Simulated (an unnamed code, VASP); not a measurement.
# Ba2Tl5V3O12 in VASP and in the unnamed code

```
CELL_PARAMETERS angstrom
8.15421 0.00000 0.00000
-4.07711 7.06176 0.00000
0.00000 0.00000 6.92128
ATOMIC_POSITIONS crystal
Ba 0.00000 0.00000 0.23552
Ba 0.00000 0.00000 0.76448
V 0.50000 0.00000 0.00000
V 0.00000 0.50000 0.00000
V 0.50000 0.50000 0.00000
Tl 0.50000 0.00000 0.50000
Tl 0.00000 0.50000 0.50000
Tl 0.50000 0.50000 0.50000
Tl 0.33333 0.66667 0.22489
Tl 0.66667 0.33333 0.77511
O 0.33890 0.34334 0.81444
O 0.65666 0.99556 0.81444
O 0.00444 0.66110 0.81444
O 0.34334 0.33890 0.18556
O 0.99556 0.65666 0.18556
O 0.66110 0.00444 0.18556
O 0.66110 0.65666 0.18556
O 0.34334 0.00444 0.18556
O 0.99556 0.33890 0.18556
O 0.65666 0.66110 0.81444
O 0.00444 0.34334 0.81444
O 0.33890 0.99556 0.81444
```

Alike in both runs: task single point; functional PBE; k mesh 3 × 3 × 3; occupations fermi-dirac, width 0.05 eV; collinear spin; Hubbard terms V d U = 3.0 eV.

```csv
,VASP,unnamed code
version,VASP 6.6.1,unnamed code
potentials or method,"VASP PAW PBE potentials, release 64 (Ba_sv, V_sv, Tl_d, O), cutoff 520 eV","all-electron LAPW, scalar-relativistic"
```

VASP gave:

- gap on the k mesh at the Fermi level (eV): none
- pressure (GPa): 1.4
- traceless stress, the component that is largest in VASP (GPa): 0.31
- rms of the force components (eV/Å): 0.126
- net moment per atom (μB): 0.00
- size of the moment on the site where the two differ most (μB): 0.00

Task: Estimate the unnamed code's values.

Result: gap on the k mesh at the Fermi level (eV): none; pressure (GPa): 1.4; traceless stress, the component that is largest in VASP (GPa): -1.46; rms of the force components (eV/Å): 0.234; net moment per atom (μB): 0.06; size of the moment on the site where the two differ most (μB): 0.61.

Site moments also hang on the region over which each program counts them. The programs project onto different local orbitals, so the same U acts differently, and such runs can settle in different states. Atom by atom the forces differ by 0.118 eV/Å (rms over components). A gap of «none» marks a metal or a gap that the smearing closes. The unnamed code ran all-electron here, and VASP with PAW potentials.

Spin-orbit coupling is off throughout. Noted on the unnamed code's run: the k mesh is thin for a metal, which can move the energy by tens of meV per atom; the magnetic state may not be the lowest; U is the effective U less J, on atomic orbitals that reach past the spheres.

How long it took:

- unnamed code: 16 min of wall time on 8 threads of an AMD EPYC 9R45 (Zen 5), started by `dft run input.yaml --threads 8 --pin off --max-ram 30720MiB --backend cpu --events-out ev --progress --plain --runs-dir out`.

Each run was timed once on a shared host, so it is rough. A time includes anything else that the run computed. The unnamed code was a development build. These times show the scale of the cost.
